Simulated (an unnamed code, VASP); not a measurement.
# One calculation of MoSeS, two programs

File INCAR:

```
SYSTEM = MoSeS
PREC = Accurate
ENCUT = 400
EDIFF = 1E-6
ISMEAR = 0
SIGMA = 0.04
LREAL = .False.
LASPH = .True.
NELM = 120
ALGO = Normal
ISIF = 2
LWAVE = .False.
LCHARG = .False.
LDIPOL = .True.
IDIPOL = 3
DIPOL = 0.5 0.5 0.638
GGA = PS
IVDW = 13
NBANDS = 20
GGA_COMPAT = .False.
NELMDL = -8
```

KPOINTS

```
regular mesh
0
Gamma
  12 12 1
  0 0 0
```

The input POSCAR:

```
MoSeS
1.0
    3.1854261521      0.0000000000      0.0000000000
   -1.5927130761      2.7586599696      0.0000000000
    0.0000000000      0.0000000000     25.0752403944
S Mo Se
1 1 1
Direct
    0.6666666667      0.3333333333      0.5738426683
    0.3333333333      0.6666666667      0.6362225491
    0.6666666667      0.3333333333      0.7042519943
```

Input for the unnamed code:

```yaml
crystal:
  lattice:
    - [3.1854261521, 0.0, 0.0]
    - [-1.5927130761, 2.7586599696, 0.0]
    - [0.0, 0.0, 25.0752403944]
  atoms:
    - { symbol: S, position: [0.6666666667, 0.3333333333, 0.5738426683] }
    - { symbol: Mo, position: [0.3333333333, 0.6666666667, 0.6362225491] }
    - { symbol: Se, position: [0.6666666667, 0.3333333333, 0.7042519943] }
basis:
  ecutwfc: 420
kpoints:
  mp_grid: { grid: [12, 12, 1] }
hamiltonian:
  xc: pbesol
  dispersion: d4
  pseudopotentials: { kind: paw, paw: { folder: soft_1 } }
scf:
  occupations: { method: gaussian, width: 0.04 }
  n_extra_bands: 7
  max_iter: 160
output:
  forces: true
  eigenvalues: true
  write_density: true
  write_potential: true
  elf: true
  volumetric_format: npy
efield:
  axis: 3
  dipole_correction: true
```

Alike in both runs: task single point; functional PBEsol; dispersion D4; k mesh 12 × 12 × 1; occupations gaussian, width 0.04 eV; no spin polarisation.

|  | VASP | unnamed code |
| --- | --- | --- |
| version | VASP 6.6.1 | unnamed code |
| potentials or method | VASP PAW PBE potentials, release 64 (S, Mo_sv, Se), cutoff 400 eV | scalar-relativistic, plane waves, PAW |
| valence electrons in the cell | 26 | 36 |

```tsv
	VASP	unnamed code	unnamed code less VASP
gap on the k mesh at the Fermi level (eV)	1.67	1.67	-0.003
least direct gap on the mesh (eV)	1.79	1.79	-0.002
rms of the force components (eV/Å)	0.265	0.259	-0.0058
```

VASP's potentials were made for PBE, not for PBEsol, and the unnamed code warns of the same on its side. Atom by atom the forces differ by 0.022 eV/Å (rms over components). VASP's potentials hold 26 valence electrons a cell and the unnamed code's 36, so a difference there can come from the potentials and not from the codes.

Time and hardware:

- unnamed code: 1.5 s of wall time on 4 threads of an AMD EPYC 9R45 (Zen 5), started by `dft run input.yaml --threads 4 --pin off --max-ram 10240MiB --backend cpu --events-out ev --progress --plain --runs-dir out`.

Each time is that of a single run on a shared host, so it is rough. A time includes anything else that the run computed. The unnamed code was a development build.
